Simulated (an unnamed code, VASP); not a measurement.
MoRu2 in VASP and in the unnamed code

Contents of INCAR:

```
SYSTEM = MoRu2
  ALGO = Fast
  EDIFF = 1E-6
  EDIFFG = -0.04
  ENCUT = 600
  GGA = PE
  IBRION = 2
  ISIF = 3
  ISMEAR = 0
  LASPH = .True.
  LCHARG = .False.
  LREAL = .False.
  LWAVE = .False.
  NELM = 60
  NSW = 90
  PREC = Accurate
  SIGMA = 0.1
```

KPOINTS

```
k-points
0
Gamma
  6 6 2
  0 0 0
```

POSCAR

```
MoRu2
1.0
    2.7113483200      0.0000000000      0.0000000000
   -1.3556741600      2.3480965300      0.0000000000
    0.0000000000      0.0000000000     14.0520733500
Mo Ru
2 4
Direct
    0.3333333300      0.6666666700      0.9166666700
    0.6666666700      0.3333333300      0.0833333300
    0.3333333300      0.6666666700      0.2500000000
    0.3333333300      0.6666666700      0.5833333300
    0.6666666700      0.3333333300      0.4166666700
    0.6666666700      0.3333333300      0.7500000000
```

Input for the unnamed code:

```yaml
crystal:
  lattice:
    - [2.71134832, 0.0, 0.0]
    - [-1.35567416, 2.34809653, 0.0]
    - [0.0, 0.0, 14.05207335]
  atoms:
    - { symbol: Mo, position: [0.33333333, 0.66666667, 0.91666667] }
    - { symbol: Mo, position: [0.66666667, 0.33333333, 0.08333333] }
    - { symbol: Ru, position: [0.33333333, 0.66666667, 0.25] }
    - { symbol: Ru, position: [0.33333333, 0.66666667, 0.58333333] }
    - { symbol: Ru, position: [0.66666667, 0.33333333, 0.41666667] }
    - { symbol: Ru, position: [0.66666667, 0.33333333, 0.75] }
basis:
  ecutwfc: 420
kpoints:
  mp_grid: { grid: [6, 6, 2] }
hamiltonian:
  xc: pbe
scf:
  occupations: { method: gaussian, width: 0.1 }
  lower_state_search: "off"
output:
  forces: true
  stress: true
  eigenvalues: true
relax:
  adjacent_minimum: "off"
  f_tol: 0.04
  max_steps: 70
  cell: { stress_tol: 0.4 }
```

Alike in both runs: task relaxation of cell and atoms; functional PBE; k mesh 6 × 6 × 2; occupations gaussian, width 0.1 eV; no spin polarisation.

|  | VASP | unnamed code |
| --- | --- | --- |
| version | VASP 6.6.1 | unnamed code |
| potentials or method | VASP PAW PBE potentials, release 64 (Mo_sv, Ru_pv) | scalar-relativistic, plane waves, PAW |
| plane-wave cutoff (eV) | 600 | 420 |
| valence electrons in the cell | 84 | 92 |

The unnamed code gave:

```
gap on the k mesh at the Fermi level, each at its own relaxed structure (eV)  : none
relaxed volume (Å³/atom)                                                      : 14.52
relaxed length of the cell vector where the two differ most in proportion (Å) : 2.744
```

Problem. Which values does VASP return?

Solution. gap on the k mesh at the Fermi level, each at its own relaxed structure (eV): none; relaxed volume (Å³/atom): 14.53; relaxed length of the cell vector where the two differ most in proportion (Å): 2.745.

A gap of «none» marks a metal or a gap that the smearing closes. VASP's potentials hold 84 valence electrons a cell and the unnamed code's 92, so a difference there can come from the potentials and not from the codes.

The k mesh is coarse, so the values compare programs but aren't converged.

Run times:

- unnamed code: 15 s of wall time on 1 thread of an AMD EPYC 7R13 (Zen 3), started by `dft run input.yaml --threads 1 --pin off --max-ram 2560MiB --backend cpu --events-out ev --progress --plain --runs-dir out`.

Each run was timed once on a host shared with other jobs, which can slow it. The unnamed code's time covers its whole relaxation, of 6 steps. The unnamed code was a development build. These times show the scale of the cost.
